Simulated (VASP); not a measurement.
# Al2Fe (P1) in VASP: single point with PBE

Aim: the single point of Al2Fe with PBE.

Everything below comes from runs of VASP 6.6.1. Logs are shortened: lines on timing, memory, paths and dates and some standing lists are left out, and cuts for length are marked.

## (1) The cell of the first run

The typed cell holds 3 atoms: a = 4.415 Å, b = 4.346 Å, c = 4.472 Å, α = 59.43°, β = 57.40°, γ = 59.95°.

## (2) Single point, PBE, collinear spin, ferromagnetic start

INCAR

```
PREC = Accurate ; ENCUT = 600
EDIFF = 1E-6 ; ISMEAR = -1
SIGMA = 0.15 ; LREAL = False
LASPH = True ; NELM = 200
ALGO = Normal ; ISIF = 2
LWAVE = False ; LCHARG = True
ISPIN = 2 ; MAGMOM = 4 0 0
LORBIT = 11 ; LMAXMIX = 4
GGA = PE ; LELF = True
LVHAR = True ; NBANDS = 18
GGA_COMPAT = False
```

KPOINTS

```
Automatic mesh
0
Gamma
  2 2 2
  0.5 0.5 0.5
```

POSCAR

```
Al2Fe
1.0
   -3.2036080000      0.0607560000      3.0376940000
   -0.0485740000      3.0951560000      3.0498760000
   -3.2217530000      3.1011180000      0.0426120000
Fe Al
1 2
Direct
    0.4091490000      0.7438480000      0.4920770000
    0.7938050000      1.1260720000      0.8758470000
    1.0389200000      1.3283120000      1.1103500000
```

Potentials or basis: VASP PAW PBE potentials, release 64 (Fe, Al).

Command:

```sh
$ cat potpaw_PBE.64/Fe/POTCAR potpaw_PBE.64/Al/POTCAR > POTCAR
$ mpirun -np 1 vasp_std > vasp.out
```

OUTCAR:

```text
PREC = Accurate
   ENCUT = 600
   EDIFF = 1E-6
   ISMEAR = -1
   LREAL = False
   LASPH = True
   NELM = 200
   ISIF = 2
   ISPIN = 2
   LORBIT = 11
   GGA = PE

 ion  position               nearest neighbor table
   1  0.409  0.744  0.492-   2 2.52   2 2.54   3 2.54   3 2.57   3 2.63   2 2.63
   2  0.794  0.126  0.876-   3 2.48   1 2.52   1 2.54   1 2.63   3 2.69   3 2.75   3 2.84
   3  0.039  0.328  0.110-   2 2.48   1 2.54   1 2.57   1 2.63   2 2.69   2 2.75   2 2.84

  LATTYP: Found a triclinic cell.
 ALAT       =    11.3270538244
 B/A-ratio  =     0.3767848305
 C/A-ratio  =     0.5630068254
 COS(alpha) =     0.0083555475
 COS(beta)  =     0.2851582223
 COS(gamma) =     0.9414528531

  Lattice vectors:

 A1 = (   3.2094690000,  -6.0866860000,   8.9974280000)
 A2 = (   0.0181450000,  -3.0403620000,   2.9950820000)
 A3 = (   6.3767870000,  -0.0667180000,  -0.0304300000)

Analysis of symmetry for initial positions (statically):
=====================================================================
 Subroutine PRICEL returns:
 Original cell was already a primitive cell.

 Routine SETGRP: Setting up the symmetry group for a
 triclinic supercell.

 Subroutine GETGRP returns: Found  1 space group operations
 (whereof  1 operations were pure point group operations)
 out of a pool of  2 trial point group operations.

The static configuration has the point symmetry C_1 .

Analysis of symmetry for dynamics (positions and initial velocities):
=====================================================================
 Subroutine PRICEL returns:
 Original cell was already a primitive cell.

 Routine SETGRP: Setting up the symmetry group for a
 triclinic supercell.

 Subroutine GETGRP returns: Found  1 space group operations
 (whereof  1 operations were pure point group operations)
 out of a pool of  2 trial point group operations.

The dynamic configuration has the point symmetry C_1 .

Analysis of structural, dynamic, and magnetic symmetry:
=====================================================================
 Subroutine PRICEL returns:
 Original cell was already a primitive cell.

 Routine SETGRP: Setting up the symmetry group for a
 triclinic supercell.

 Subroutine GETGRP returns: Found  1 space group operations
 (whereof  1 operations were pure point group operations)
 out of a pool of  2 trial point group operations.

The overall configuration has the point symmetry C_1 .

 Subroutine INISYM returns: Found  1 space group operations
 (whereof  1 operations are pure point group operations),
 and found     1 'primitive' translations

[... 103 lines left out ...]
   IVDW    =     0    specifies the selected vdW correction
   LEPSILON=     F    determine dielectric tensor
   LRPA    =     F    only Hartree local field effects (RPA)
 spin polarized calculation
  energy-cutoff  :      600.00
  volume of cell :       59.11
 maximum number of plane-waves:      1976
   NGX = 17   NGY = 17   NGZ = 17

 number of electron      13.9999999 magnetization       2.8914872

 Free energy of the ion-electron system (eV)
  ---------------------------------------------------
  ext. energy  EPLUGINS =         0.00000000
  ---------------------------------------------------
  free energy    TOTEN  =       -14.45514470 eV

  energy without entropy =      -14.23871154  energy(sigma->0) =      -14.34692812

 E-fermi :   4.0922     XC(G=0):  -9.5420

 val. band max:        3.9303379493   @ k =   0.2500  -0.2500   0.2500
 cond. band min:       4.2609289960   @ k =   0.2500   0.2500   0.2500
 fundamental gap:      0.3305910467
 Fermi energy:         4.0921547735

 spin component 1

 k-point     1 :       0.2500    0.2500    0.2500
  band No.  band energies     occupation
      1      -3.7878      1.00000
      2       0.8500      1.00000
      3       1.3411      1.00000
      4       1.3579      1.00000
      5       1.5310      1.00000
      6       1.5866      1.00000
[... 60 lines left out ...]
      4       1.4345      1.00000
      5       1.5017      1.00000
      6       1.9702      1.00000
[... 10 lines left out ...]
     17      15.8069      0.00000
     18      16.3933      0.00000
 Fermi energy:         4.0921547735

 spin component 2

 k-point     1 :       0.2500    0.2500    0.2500
  band No.  band energies     occupation
      1      -3.6205      1.00000
      2       1.8262      1.00000
      3       2.5658      0.99996
      4       2.6061      0.99995
      5       4.2609      0.24506
      6       4.3178      0.18179
[... 61 lines left out ...]
      5       3.5253      0.97767
      6       3.8987      0.78415
[... 10 lines left out ...]
     17      16.0910      0.00000
     18      16.6146      0.00000

------------------------ aborting loop because EDIFF is reached ----------------------------------------

  FORCE on cell =-STRESS in cart. coord.  units (eV):
  Direction    XX          YY          ZZ          XY          YZ          ZX
  --------------------------------------------------------------------------------------
  -------------------------------------------------------------------------------------
  Total       -0.3324838     -0.5162008     -0.0988300     -0.6398380      0.0068292     -0.8283431
  in kB       -9.0113376    -13.9906338     -2.6785972    -17.3415837      0.1850935    -22.4506539
  external PRESSURE =      -8.5601895 kB  Pullay stress =       0.0000000 kB

 VOLUME and BASIS-vectors are now :
 -----------------------------------------------------------------------------
  energy-cutoff  :      600.00
  volume of cell :       59.11
      direct lattice vectors                 reciprocal lattice vectors
    -3.203608000  0.060756000  3.037694000    -0.157764701 -0.166184720  0.166139335
    -0.048574000  3.095156000  3.049876000     0.159312959  0.163246514  0.164749334
    -3.221753000  3.101118000  0.042612000    -0.155915804  0.162787514 -0.167687541

 POSITION                                       TOTAL-FORCE (eV/Angst)
 -----------------------------------------------------------------------------------
     -2.93224      3.85317      3.53248        -0.323232     -0.200617     -0.089402
     -5.37093      3.15455      2.83316         0.609673     -0.689985     -0.434861
     -0.49615      1.36075      1.12424        -0.286441      0.890602      0.524263
 -----------------------------------------------------------------------------------
    total drift:                                0.000147     -0.000054      0.000018

  FREE ENERGIE OF THE ION-ELECTRON SYSTEM (eV)
  ---------------------------------------------------
  free  energy   TOTEN  =       -14.4551447004 eV

  energy  without entropy=      -14.2387115407  energy(sigma->0) =      -14.34692812

 total charge

# of ion       s       p       d       tot
------------------------------------------
    1        0.431   0.345   6.173   6.949
    2        0.433   0.392   0.000   0.824
    3        0.432   0.387   0.000   0.819
--------------------------------------------------
tot          1.296   1.123   6.173   8.592

 magnetization (x)

# of ion       s       p       d       tot
------------------------------------------
    1        0.025   0.043   2.581   2.649
    2        0.002   0.015   0.000   0.017
    3        0.004   0.015   0.000   0.019
--------------------------------------------------
tot          0.031   0.072   2.581   2.684
```

stdout:

```text
POSCAR found type information on POSCAR FeAl
 POSCAR found :  2 types and       3 ions
 scaLAPACK will be used
 LDA part: xc-table for (Slater+PW92), standard interpolation
 POSCAR, INCAR and KPOINTS ok, starting setup
 FFT: planning ... GRIDC
 FFT: planning ... GRID_SOFT
 FFT: planning ... GRID
 WAVECAR not read
 entering main loop
```

It took 32 s on 1 thread of Intel Xeon 8481C, shared host; peak memory 0.23 GiB.

Results:

- Free energy: -14.4551 eV
- Pressure: -0.9 GPa
- Largest force: 1.072 eV/Å
- Net moment: 2.89 μB per cell
- Site moments: Fe +2.65; Al +0.02 μB
- Valence electrons inside the program's atomic spheres: Fe 6.95; Al 0.82

Forces in eV/Å, atoms in the order of the input:
```
Fe  -0.323 -0.201 -0.089
Al   0.610 -0.690 -0.435
Al  -0.286  0.891  0.524
```

Stress tensor (GPa, compression positive):
```
-0.90 -1.73 -2.25
-1.73 -1.40  0.02
-2.25  0.02 -0.27
```

Caveat: the k points lie up to 0.89 Å⁻¹ apart, too coarse for converged energies, forces and pressures; forces of over 1 eV/Å act on the atoms, so gaps and moduli don't describe the material at rest.
